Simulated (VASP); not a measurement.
Runs of VASP 6.6.1 on CuI. The structure is that of space group P4/nmm (No. 129), or close to it. The cells are those of the table. 

| cell | gap on the mesh (eV) | pressure (GPa) | largest force (eV/Å) |
| --- | --- | --- | --- |
| a = 4.121, b = 4.121, c = 5.788 Å, 4 atoms | 1.27 | -3.5 | 0.84 |
| a = 4.089, b = 4.089, c = 5.743 Å, 4 atoms | 1.32 | -2.4 | 0.69 |
| a = 4.153, b = 4.153, c = 5.833 Å, 4 atoms | 1.23 | -4.5 | 0.98 |
| a = 3.989, b = 3.989, c = 5.603 Å, 4 atoms | 1.49 | 2.2 | 0.11 |
| a = 4.023, b = 4.023, c = 5.651 Å, 4 atoms | 1.43 | (b) | 0.32 |
| a = 3.955, b = 3.955, c = 5.555 Å, 4 atoms | 1.55 | (a) | 0.13 |
| a = 4.056, b = 4.056, c = 5.697 Å, 4 atoms | 1.37 | -1.1 | 0.52 |
| a = 3.884, b = 3.884, c = 5.456 Å, 4 atoms | 1.69 | 9.5 | 0.71 |

Alike in all rows: task single point; level LDA; potentials or basis VASP PAW LDA potentials, release 64 (Cu, I); no spin polarisation; k mesh 6 × 6 × 4; cutoff (eV) 520; smearing gaussian 0.01 eV.

**Question.** Estimate the missing entries.

**Answer.** (a) 4.3; (b) 0.4.

Caveats: spin-orbit coupling is left out, which moves the levels of the heavy elements; the cell stands under tension (at least some runs); the cell stands under pressure (at least some runs).

A k mesh can miss the band edges, and the runs leave out spin-orbit coupling on I.

Time and hardware: 8 timed runs behind this (LDA single point; inputs of 4 atoms) took 41 to 50 s of wall time each (median 46 s), on one MPI rank of Intel Xeon Platinum 8559C (Emerald Rapids). Launch command: `mpirun -np 1 vasp_std > vasp.out`. The hosts were shared with other jobs.
